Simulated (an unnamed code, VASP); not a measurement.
## One calculation of CdSe, two programs

The input INCAR:

```
SYSTEM = CdSe
  ALGO = Normal
  EDIFF = 1E-6
  ENCUT = 500
  GGA_COMPAT = .FALSE.
  ISIF = 2
  ISMEAR = 0
  LASPH = .TRUE.
  LCHARG = .TRUE.
  LELF = .TRUE.
  LREAL = .FALSE.
  LVHAR = .TRUE.
  LWAVE = .FALSE.
  NBANDS = 16
  NELM = 120
  PREC = Accurate
  SIGMA = 0.02
```

KPOINTS

```
k-points
0
G
  12 12 12
  0 0 0
```

Contents of POSCAR:

```
CdSe
1.0
    0.0000000000      2.8739580000      2.8739580000
    2.8739580000      0.0000000000      2.8739580000
    2.8739580000      2.8739580000      0.0000000000
Cd Se
1 1
Direct
    0.0000000000      0.0000000000      0.0000000000
    0.5000000000      0.5000000000      0.5000000000
```

Input for the unnamed code:

```yaml
crystal:
  lattice:
    - [0.0, 2.873958, 2.873958]
    - [2.873958, 0.0, 2.873958]
    - [2.873958, 2.873958, 0.0]
  atoms:
    - { symbol: Cd, position: [0.0, 0.0, 0.0] }
    - { symbol: Se, position: [0.5, 0.5, 0.5] }
hamiltonian:
  xc: lda
kpoints:
  mp_grid: { grid: [12, 12, 12] }
scf:
  occupations: { method: gaussian, width: 0.02 }
  convergence: { dr2_threshold: 1.0e-09 }
basis:
  ecutwfc: 600
output:
  eigenvalues: true
  forces: true
  stress: true
```

Alike in both runs: task single point; functional LDA; k mesh 12 × 12 × 12; occupations gaussian, width 0.02 eV; no spin polarisation.

|  | VASP | unnamed code |
| --- | --- | --- |
| version | VASP 6.6.1 | unnamed code |
| potentials or method | VASP PAW LDA potentials, release 64 (Cd, Se) | scalar-relativistic, plane waves, PAW |
| plane-wave cutoff (eV) | 500 | 600 |
| valence electrons in the cell | 18 | 36 |

VASP gave:

| Item | Value |
| --- | --- |
| gap on the k mesh at the Fermi level (eV) | none |
| pressure (GPa) | -5.6 |

Problem. What did the unnamed code give for the same quantities?

Solution. gap on the k mesh at the Fermi level (eV): none; pressure (GPa): -6.1.

LDA's correlation is that of Perdew and Zunger in VASP and of Perdew and Wang (1992) in the unnamed code. A gap of «none» marks a metal or a gap that the smearing closes. VASP's potentials hold 18 valence electrons a cell and the unnamed code's 36, so a difference there can come from the potentials and not from the codes. The unnamed code's warnings: stress scf threshold loose.

Time and hardware:

- unnamed code: 3.6 s of wall time on 2 threads of an Arm Neoverse V1, started by `dft run input.yaml --threads 2 --pin off --max-ram 4096MiB --backend cpu --events-out ev --progress --plain --runs-dir out`.

Each run was timed once on a shared host, so it is rough. A time includes anything else that the run computed. The unnamed code was a development build.
